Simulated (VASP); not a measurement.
# Al3Pt2 (Cm) in VASP: single point with PBEsol

Aim: the single point of Al3Pt2 with PBEsol.

All numbers are computed with VASP 6.6.1; they aren't measurements. Logs are shortened: lines on timing, memory, paths and dates and some standing lists are left out, and cuts for length are marked.

## Step 1: The cell of the first run

The structure is monoclinic, space group Cm (No. 8). Conventional cell: a = 7.200 Å, b = 4.157 Å, c = 5.300 Å, α = 90.00°, β = 90.00°, γ = 90.00°. Al (site symmetry m) has 6 Pt at 2.46 to 2.65 Å and 6 Al at 2.96 to 3.13 Å within 3.2 Å. Al (site symmetry m) has 5 Pt at 2.56 to 2.75 Å and 6 Al at 2.86 to 3.13 Å within 3.4 Å. Al (site symmetry m) has 5 Pt at 2.56 to 2.75 Å and 6 Al at 2.86 to 3.09 Å within 3.4 Å. Pt (site symmetry m) has 8 Al at 2.51 to 2.75 Å and 3 Pt at 2.97 Å within 3.3 Å. Within 3.2 Å of Pt (site symmetry m) lie 8 Al at 2.46 to 2.75 Å and 3 Pt at 2.97 Å.

## Step 2: Single point, PBEsol (atoms displaced along a vibrational mode, the cell strained)

INCAR reads:

```
SYSTEM = Al3Pt2
PREC     = Accurate       ! precision mode
ENCUT    = 500            ! plane-wave cutoff, eV
EDIFF    = 1E-6           ! SCF threshold, eV
ISMEAR   = 0              ! smearing method
SIGMA    = 0.15           ! smearing width, eV
LREAL    = .FALSE.        ! projectors in reciprocal space
LASPH    = .TRUE.         ! aspherical terms in the spheres
NELM     = 120            ! most SCF steps
ALGO     = Normal         ! electronic algorithm
ISIF     = 2              ! what is computed and relaxed
LWAVE    = .FALSE.        ! write WAVECAR
LCHARG   = .FALSE.        ! write CHGCAR
GGA      = PS             ! functional
NBANDS   = 22             ! bands
GGA_COMPAT= .FALSE.
```

KPOINTS reads:

```
Automatic mesh
0
G
  12 12 8
  0 0 0
```

POSCAR reads:

```
Al3Pt2
1.0
    4.1571460528      0.0000000000      0.0000000000
   -2.0785730264      3.6001940890      0.0000000000
    0.0000000000      0.0000000000      5.3001583573
Al Pt
3 2
Direct
   -0.0136714379     -0.0273428758      0.0000000000
    0.3353279876      0.6706559752      0.6465371122
    0.6686613210      0.3373226419      0.3534628878
    0.3340028878      0.6680057757      0.1644702453
    0.6673362212      0.3346724424      0.8355297547
```

Potentials or basis: VASP PAW PBE potentials, release 64 (Al, Pt).

On the command line:

```console
cat potpaw_PBE.64/Al/POTCAR potpaw_PBE.64/Pt/POTCAR > POTCAR
mpirun -np 1 vasp_std > vasp.out
```

OUTCAR:

```text
SYSTEM = Al3Pt2
   PREC = Accurate
   ENCUT = 500
   EDIFF = 1E-6
   ISMEAR = 0
   LREAL = .FALSE.
   LASPH = .TRUE.
   NELM = 120
   ISIF = 2
   GGA = PS

 ion  position               nearest neighbor table
   1  0.986  0.973  0.000-   5 2.46   4 2.51   4 2.51   5 2.60   5 2.60   4 2.65   3 2.96   2 3.00
                             2 3.00   3 3.09   3 3.09   2 3.13
   2  0.335  0.671  0.647-   4 2.56   5 2.59   5 2.61   5 2.61   4 2.75   3 2.86   3 2.86   3 2.86
                             1 3.00   1 3.00   1 3.13
   3  0.669  0.337  0.353-   5 2.56   4 2.60   4 2.60   4 2.61   5 2.75   2 2.86   2 2.86   2 2.86
                             1 2.96   1 3.09   1 3.09
   4  0.334  0.668  0.164-   1 2.51   1 2.51   2 2.56   3 2.60   3 2.60   3 2.61   1 2.65   2 2.75
                             5 2.97   5 2.97   5 2.97
   5  0.667  0.335  0.836-   1 2.46   3 2.56   2 2.59   1 2.60   1 2.60   2 2.61   2 2.61   3 2.75
                             4 2.97   4 2.97   4 2.97

  LATTYP: Found a hexagonal cell.
 ALAT       =     4.1571460528
 C/A-ratio  =     1.2749512021

  Lattice vectors:

 A1 = (   4.1571460528,   0.0000000000,   0.0000000000)
 A2 = (  -2.0785730264,   3.6001940890,   0.0000000000)
 A3 = (   0.0000000000,   0.0000000000,   5.3001583573)

Analysis of symmetry for initial positions (statically):
=====================================================================
 Subroutine PRICEL returns:
 Original cell was already a primitive cell.

 Routine SETGRP: Setting up the symmetry group for a
 hexagonal supercell.

 Subroutine GETGRP returns: Found  2 space group operations
 (whereof  2 operations were pure point group operations)
 out of a pool of 24 trial point group operations.

The static configuration has the point symmetry C_1h.

Analysis of symmetry for dynamics (positions and initial velocities):
=====================================================================
 Subroutine PRICEL returns:
 Original cell was already a primitive cell.

 Routine SETGRP: Setting up the symmetry group for a
 hexagonal supercell.

 Subroutine GETGRP returns: Found  2 space group operations
 (whereof  2 operations were pure point group operations)
 out of a pool of 24 trial point group operations.

The dynamic configuration has the point symmetry C_1h.

 Subroutine INISYM returns: Found  2 space group operations
 (whereof  2 operations are pure point group operations),
 and found     1 'primitive' translations

----------------------------------------------------------------------------------------

                                     Primitive cell

  volume of cell :      79.3250

  direct lattice vectors                    reciprocal lattice vectors
     4.157146053  0.000000000  0.000000000     0.240549643  0.138881401  0.000000000
    -2.078573026  3.600194089  0.000000000     0.000000000  0.277762803  0.000000000
     0.000000000  0.000000000  5.300158357     0.000000000  0.000000000  0.188673608

  length of vectors
     4.157146053  4.157146053  5.300158357     0.277762803  0.277762803  0.188673608

  position of ions in fractional coordinates (direct lattice)
     0.986328562  0.972657124  0.000000000
     0.335327988  0.670655975  0.646537112
     0.668661321  0.337322642  0.353462888
     0.334002888  0.668005776  0.164470245
     0.667336221  0.334672442  0.835529755

  ion indices of the primitive-cell ions
   primitive index   ion index
                 1           1
                 2           2
                 3           3
                 4           4
                 5           5

----------------------------------------------------------------------------------------

 KPOINTS: Automatic mesh

Automatic generation of k-mesh.
 Grid dimensions read from file:
 generate k-points for:   12   12    8

 Generating k-lattice:

  Cartesian coordinates                     Fractional coordinates (reciprocal lattice)
     0.020045804  0.011573450  0.000000000     0.083333333  0.000000000  0.000000000
     0.000000000  0.023146900  0.000000000     0.000000000  0.083333333  0.000000000
     0.000000000  0.000000000  0.023584201     0.000000000  0.000000000  0.125000000

  Length of vectors
     0.023146900  0.023146900  0.023584201

  Shift w.r.t. Gamma in fractional coordinates (k-lattice)
     0.000000000  0.000000000  0.000000000

 Subroutine IBZKPT returns following result:
 ===========================================

 Found    320 irreducible k-points:

 Following reciprocal coordinates:
            Coordinates               Weight
  0.000000  0.000000  0.000000      1.000000
  0.083333  0.000000  0.000000      4.000000
  0.000000  0.083333  0.000000      2.000000
  0.166667  0.000000  0.000000      4.000000
  0.000000  0.166667  0.000000      2.000000
  0.250000  0.000000  0.000000      4.000000
[... 16 lines left out ...]
 -0.083333  0.416667  0.000000      4.000000
 -0.416667  0.333333  0.000000      4.000000
 [... further k-points ...]
   k-points           NKPTS =    320   k-points in BZ     NKDIM =    320   number of bands    NBANDS=     22
   number of dos      NEDOS =    301   number of ions     NIONS =      5
   total plane-waves  NPLWV =  36000
   dimension x,y,z NGX =    30 NGY =   30 NGZ =   40
   dimension x,y,z NGXF=    60 NGYF=   60 NGZF=   80
   ions per type =               3   2
   NGX,Y,Z   is equivalent  to a cutoff of  12.00, 12.00, 12.55 a.u.
   NGXF,Y,Z  is equivalent  to a cutoff of  23.99, 23.99, 25.09 a.u.
 SYSTEM =  Al3Pt2
   PREC   = accura    normal or accurate (medium, high low for compatibility)
   ISTART =      0    job   : 0-new  1-cont  2-samecut
   ICHARG =      2    charge: 1-file 2-atom 10-const
   ISPIN  =      1    spin polarized calculation?
   LNONCOLLINEAR =      F non collinear calculations
   LSORBIT =      F    spin-orbit coupling
   LASPH  =      T    aspherical Exc in radial PAW
   ENCUT  =  500.0 eV  36.75 Ry    6.06 a.u.   7.58  7.58  9.66*2*pi/ulx,y,z
   NELM   =    120;   NELMIN=  2; NELMDL= -5     # of ELM steps
   EDIFF  = 0.1E-05   stopping-criterion for ELM
   LREAL  =      F    real-space projection
   EDIFFG = 0.1E-04   stopping-criterion for IOM
   NSW    =      0    number of steps for IOM
   IBRION =     -1    ionic relax: 0-MD 1-quasi-New 2-CG
   NFREE  =      0    steps in history (QN), initial steepest desc. (CG)
   ISIF   =      2    stress and relaxation
   ISYM   =      2    0-nonsym 1-usesym 2-fastsym
   POTIM  = 0.5000    time-step for ionic-motion
   TEBEG  =    0.0;   TEEND  =   0.0 temperature during run
   PSTRESS=    0.0 pullay stress
   NELECT =      29.0000    total number of electrons
   NUPDOWN=      -1.0000    fix difference up-down
   EMIN   =  10.00;   EMAX   =-10.00  energy-range for DOS
   EFERMI =   0.00;   METHOD = LEGACY
   ISMEAR =     0;   SIGMA  =   0.15  broadening in eV -4-tet -1-fermi 0-gaus
   EFERMI_NEDOS =   21; number of points for ismear=-14 and -15
   IALGO  =     38    algorithm
   IMIX   =      4    mixing-type and parameters
     AMIX     =   0.40;   BMIX     =  1.00
     AMIX_MAG =   1.60;   BMIX_MAG =  1.00
  volume/ion in A,a.u.               =      15.86       107.06
  Fermi-wavevector in a.u.,A,eV,Ry     =   1.170588  2.212091 18.643747  1.370277
  Thomas-Fermi vector in A             =   2.307044
   LORBIT       =      0    0 simple, 1 ext, 2 COOP (PROOUT), +10 PAW based schemes
   GGA     = PS    functional components
   LHFCALC =     F    Hartree Fock is set to
   AEXX    =    0.0000 exact exchange contribution
   IVDW    =     0    specifies the selected vdW correction
   LEPSILON=     F    determine dielectric tensor
   LRPA    =     F    only Hartree local field effects (RPA)
 non-spin polarized calculation
 Gauss-broadening in eV      SIGMA  =   0.15
  energy-cutoff  :      500.00
  volume of cell :       79.32
 maximum number of plane-waves:      2035
   NGX = 15   NGY = 15   NGZ = 19

 number of electron      29.0000005 magnetization

 Free energy of the ion-electron system (eV)
  ---------------------------------------------------
  ext. energy  EPLUGINS =         0.00000000
  ---------------------------------------------------
  free energy    TOTEN  =       -31.08034973 eV

  energy without entropy =      -31.06863548  energy(sigma->0) =      -31.07449260

 E-fermi :   9.2217     XC(G=0): -11.4044

 val. band max:        9.2167816374   @ k =  -0.1667  -0.0000   0.3750
 cond. band min:       9.2230544844   @ k =   0.0000   0.1667   0.3750
 fundamental gap:      0.0062728470
 Fermi energy:         9.2216859154

 k-point     1 :       0.0000    0.0000    0.0000
  band No.  band energies     occupation
      1      -1.8995      2.00000
      2       2.0014      2.00000
      3       3.1663      2.00000
      4       3.2979      2.00000
      5       3.3908      2.00000
      6       3.9704      2.00000
[... 14 lines left out ...]
     21      14.7159      0.00000
     22      14.9012      0.00000

 k-point     2 :       0.0833    0.0000    0.0000
  band No.  band energies     occupation
      1      -1.8095      2.00000
      2       2.0536      2.00000
      3       2.9708      2.00000
      4       3.3472      2.00000
      5       3.5921      2.00000
      6       3.9433      2.00000
[... 14 lines left out ...]
     21      14.6790      0.00000
     22      14.8931      0.00000

 k-point     3 :       0.0000    0.0833    0.0000
  band No.  band energies     occupation
      1      -1.8097      2.00000
      2       2.0529      2.00000
      3       2.9691      2.00000
      4       3.3517      2.00000
      5       3.5916      2.00000
      6       3.9525      2.00000
[... 14 lines left out ...]
     21      14.6686      0.00000
     22      14.8927      0.00000
[... 476 lines left out ...]
 k-point    23 :      -0.0833    0.4167    0.0000
  band No.  band energies     occupation
      1      -0.1539      2.00000
      2       2.0346      2.00000
      3       2.4120      2.00000
      4       3.5347      2.00000
      5       3.9577      2.00000
      6       4.0975      2.00000
[... 14 lines left out ...]
     21      15.7200      0.00000
     22      15.8988      0.00000

 k-point    24 :      -0.4167    0.3333    0.0000
  band No.  band energies     occupation
      1      -0.1467      2.00000
      2       2.0321      2.00000
      3       2.4093      2.00000
      4       3.5268      2.00000
      5       3.9423      2.00000
      6       4.1077      2.00000
[... 14 lines left out ...]
     21      15.7172      0.00000
     22      15.9143      0.00000

 [... further k-points ...]

------------------------ aborting loop because EDIFF is reached ----------------------------------------

  FORCE on cell =-STRESS in cart. coord.  units (eV):
  Direction    XX          YY          ZZ          XY          YZ          ZX
  --------------------------------------------------------------------------------------
  -------------------------------------------------------------------------------------
  Total        1.2099417      1.4023017     -2.0704523      0.0000000      0.1153225      0.0000000
  in kB       24.4379629     28.3231788    -41.8182411      0.0000000      2.3292414      0.0000000
  external PRESSURE =       3.6476335 kB  Pullay stress =       0.0000000 kB

 VOLUME and BASIS-vectors are now :
 -----------------------------------------------------------------------------
  energy-cutoff  :      500.00
  volume of cell :       79.32
      direct lattice vectors                 reciprocal lattice vectors
     4.157146053  0.000000000  0.000000000     0.240549643  0.138881401  0.000000000
    -2.078573026  3.600194089  0.000000000     0.000000000  0.277762803  0.000000000
     0.000000000  0.000000000  5.300158357     0.000000000  0.000000000  0.188673608

 POSITION                                       TOTAL-FORCE (eV/Angst)
 -----------------------------------------------------------------------------------
      2.07857      3.50175      0.00000         0.000000      1.208538      0.007503
      0.00000      2.41449      3.42675        -0.000000     -0.161324     -0.133147
      2.07857      1.21443      1.87341         0.000000     -0.169788      0.134363
     -0.00000      2.40495      0.87172        -0.000000     -0.361987      0.295783
      2.07857      1.20489      4.42844         0.000000     -0.515439     -0.304503
 -----------------------------------------------------------------------------------
    total drift:                                0.000000     -0.000705     -0.000047

  FREE ENERGIE OF THE ION-ELECTRON SYSTEM (eV)
  ---------------------------------------------------
  free  energy   TOTEN  =       -31.0803497271 eV

  energy  without entropy=      -31.0686354779  energy(sigma->0) =      -31.07449260
```

Run time: 8.8 min. Hardware: 1 thread of Oxide Virtual Turin-like, shared host; peak memory 0.5 GiB.

Results:

* Free energy: -31.0803 eV
* Pressure: 0.4 GPa
* Largest force: 1.209 eV/Å
* Band gap on the k mesh: zero (an odd number of electrons rules out a gap without spin polarisation)

Forces on the atoms (eV/Å):
```
Al   0.000  1.209  0.008
Al   0.000 -0.161 -0.133
Al   0.000 -0.170  0.134
Pt   0.000 -0.362  0.296
Pt   0.000 -0.515 -0.305
```

Stress tensor (GPa, compression positive):
```
 2.44  0.00  0.00
 0.00  2.83  0.23
 0.00  0.23 -4.18
```

Levels at points of the mesh, in eV from the Fermi level:
```tsv
k point	band 12	band 13	band 14	band 15	band 16	band 17	band 18	band 19
(0.00, 0.00, 0.00)	-2.81	-2.24	1.59	1.60	3.21	4.19	4.22	4.25
(0.50, 0.00, 0.00)	-2.70	-2.44	-2.11	-1.98	1.40	2.15	3.16	4.13
(0.00, 0.50, 0.00)	-2.69	-2.44	-2.10	-1.99	1.41	2.14	3.15	4.12
(0.00, 0.00, 0.50)	-2.95	1.86	2.46	2.47	2.90	3.04	3.17	3.31
(0.50, 0.00, 0.50)	-3.24	-3.07	-1.81	-0.36	2.01	2.65	3.84	4.85
(0.00, 0.50, 0.50)	-3.22	-3.06	-1.81	-0.38	2.01	2.65	3.85	4.86
```

Caveat: the cell differs from its parent crystal (atoms displaced along a vibrational mode, the cell strained); the stress differs along the axes, from -4 to 3 GPa; the PAW data sets were made with another functional, which shifts forces and pressure a little; spin-orbit coupling is left out, which moves the levels of the heavy elements.
